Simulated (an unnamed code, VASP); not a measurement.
# One calculation of Ga, two programs

File INCAR:

```
  PREC = Accurate
  ENCUT = 500
  EDIFF = 1E-7
  ISMEAR = 0
  SIGMA = 0.1
  LREAL = False
  LASPH = True
  NELM = 120
  ALGO = Normal
  ISIF = 3
  LWAVE = False
  LCHARG = False
  GGA = PE
  IBRION = 2
  NSW = 100
  EDIFFG = -0.01
  GGA_COMPAT = False
  NELMIN = 4
```

Contents of KPOINTS:

```
regular mesh
0
Gamma
  14 14 20
```

File POSCAR:

```
Ga
1.0
    2.4310961170     -3.3421425773      0.0000000000
    2.4310961170      3.3421425773      0.0000000000
    0.0000000000      0.0000000000      2.8099902607
Ga
2
Direct
    0.1958116201      0.8041883799      0.0000000000
    0.8041883799      0.1958116201      0.0000000000
```

Input for the unnamed code:

```yaml
crystal:
  lattice:
    - [2.431096117, -3.3421425773, 0.0]
    - [2.431096117, 3.3421425773, 0.0]
    - [0.0, 0.0, 2.8099902607]
  atoms:
    - { symbol: Ga, position: [0.1958116201, 0.8041883799, 0.0] }
    - { symbol: Ga, position: [0.8041883799, 0.1958116201, 0.0] }
basis:
  ecutwfc: 420
kpoints:
  mp_grid: { grid: [14, 14, 20] }
hamiltonian:
  xc: pbe
scf:
  occupations: { method: gaussian, width: 0.1 }
output:
  forces: true
  stress: true
  eigenvalues: true
relax:
  adjacent_minimum: "off"
  f_tol: 0.01
  max_steps: 80
  cell: { stress_tol: 0.05 }
```

Alike in both runs: task relaxation of cell and atoms; functional PBE; k mesh 14 × 14 × 20; occupations gaussian, width 0.1 eV; no spin polarisation.

```csv
,VASP,unnamed code
version,VASP 6.6.1,unnamed code
potentials or method,"VASP PAW PBE potentials, release 64 (Ga_d)","scalar-relativistic, plane waves, PAW"
plane-wave cutoff (eV),500,420
valence electrons in the cell,26,26
```

VASP gave:

```
gap on the k mesh at the Fermi level, each at its own relaxed structure (eV)  : none
relaxed volume (Å³/atom)                                                      : 23.71
relaxed length of the cell vector where the two differ most in proportion (Å) : 4.447
```

Task: What did the unnamed code give for the same quantities?

Result: gap on the k mesh at the Fermi level, each at its own relaxed structure (eV): none; relaxed volume (Å³/atom): 23.69; relaxed length of the cell vector where the two differ most in proportion (Å): 4.451.

A gap of «none» marks a metal or a gap that the smearing closes.
